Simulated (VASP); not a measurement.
HfO2:

```
Hf O
1.0
     5.11800    0.00000    0.00000
     0.00000    5.18570    0.00000
    -0.85866    0.00000    5.21387
Hf O
4 8
Direct
  0.27550 0.46030 0.70800
  0.72450 0.96030 0.79200
  0.72450 0.53970 0.29200
  0.27550 0.03970 0.20800
  0.07420 0.16840 0.84670
  0.92580 0.66840 0.65330
  0.92580 0.83160 0.15330
  0.07420 0.33160 0.34670
  0.44870 0.74190 0.98010
  0.55130 0.24190 0.51990
  0.55130 0.25810 0.01990
  0.44870 0.75810 0.48010
```

* Program: VASP 6.6.1
* Task: relaxation of cell and atoms
* Functional: PBEsol
* Dispersion: D3(BJ)
* Potentials or basis: VASP PAW PBE potentials, release 64 (Hf_pv, O)
* Cutoff: 600 eV
* k mesh: 5 × 5 × 5
* Occupations: fermi-dirac, width 0.05 eV
* Spin: no spin polarisation

At the start: pressure -7.8 GPa; volume 11.53 Å³/atom.

Q: How do energy, volume and symmetry change on relaxing?

A: Over 32 steps the energy falls by 13.2 meV/atom and the volume is 11.07 Å³/atom (-4.0 %); space group P2_1/c (No. 14, to 0.1 Å) before and after.

The path:
| step | energy change (eV) | largest force (eV/Å) | pressure (GPa) | volume (Å³) |
| --- | --- | --- | --- | --- |
| 1 | 0.0000 | 0.4318 | -7.82 | 138.38 |
| 2 | 0.1477 | 0.4032 | 14.64 | 127.41 |
| 3 | -0.1257 | 0.3374 | 0.37 | 133.81 |
| 4 | -0.1257 | 0.3358 | 0.53 | 133.72 |
| 5 | -0.1380 | 0.2935 | 0.00 | 133.69 |
| 6 | -0.1391 | 0.1923 | 0.12 | 133.69 |
| 7 | -0.1449 | 0.0717 | -0.15 | 133.82 |
| 8 | -0.1450 | 0.0833 | -0.19 | 133.84 |
| 9 | -0.1471 | 0.0416 | 0.11 | 133.65 |
| 10 | -0.1473 | 0.0486 | 0.25 | 133.56 |
| 11 | -0.1478 | 0.0495 | -0.29 | 133.81 |
| 12 | -0.1479 | 0.0435 | -0.22 | 133.78 |
| 13 | -0.1485 | 0.0420 | -0.15 | 133.74 |
| 14 | -0.1489 | 0.0535 | -0.03 | 133.68 |
| 15 | -0.1495 | 0.0483 | 0.00 | 133.64 |
| 16 | -0.1506 | 0.0542 | 0.12 | 133.50 |
| 17 | -0.1499 | 0.1454 | 0.33 | 133.22 |
| 18 | -0.1508 | 0.0797 | 0.18 | 133.41 |
| 19 | -0.1514 | 0.0724 | 0.11 | 133.42 |
| 20 | -0.1529 | 0.0538 | -0.13 | 133.46 |
| 21 | -0.1540 | 0.0649 | -0.62 | 133.54 |
| 22 | -0.1547 | 0.0610 | -0.50 | 133.43 |
| 23 | -0.1562 | 0.0571 | -0.13 | 133.11 |
| 24 | -0.1560 | 0.0820 | 0.57 | 132.48 |
| 25 | -0.1566 | 0.0639 | 0.19 | 132.84 |
| 26 | -0.1572 | 0.0495 | 0.08 | 132.85 |
| 27 | -0.1574 | 0.0819 | -0.13 | 132.87 |
| 28 | -0.1575 | 0.0623 | -0.08 | 132.86 |
| 29 | -0.1580 | 0.0442 | -0.03 | 132.83 |
| 30 | -0.1585 | 0.0146 | 0.07 | 132.74 |
| 31 | -0.1585 | 0.0107 | -0.04 | 132.79 |
| 32 | -0.1585 | 0.0095 | -0.08 | 132.81 |

Final structure:
```
Hf O
1.0
     5.03486    0.00000    0.00502
     0.00000    5.15534    0.00000
    -0.83974    0.00000    5.11578
Hf O
4 8
Direct
  0.27785 0.45789 0.70799
  0.72215 0.95789 0.79201
  0.72215 0.54211 0.29201
  0.27785 0.04211 0.20799
  0.07729 0.15099 0.83062
  0.92271 0.65099 0.66938
  0.92271 0.84901 0.16938
  0.07729 0.34901 0.33062
  0.44511 0.74039 0.98348
  0.55489 0.24039 0.51652
  0.55489 0.25961 0.01652
  0.44511 0.75961 0.48348
```

Caveat: the PAW data sets were made with another functional, which shifts forces and pressure a little.

The PBEsol+D3(BJ) cell relaxation behind this (12 atoms in its input) took 2.2 h (wall time) on one MPI rank of virtual AMD Turin. Command: `mpirun -np 1 vasp_std > vasp.out`. The host was shared with other jobs, which can slow a run.
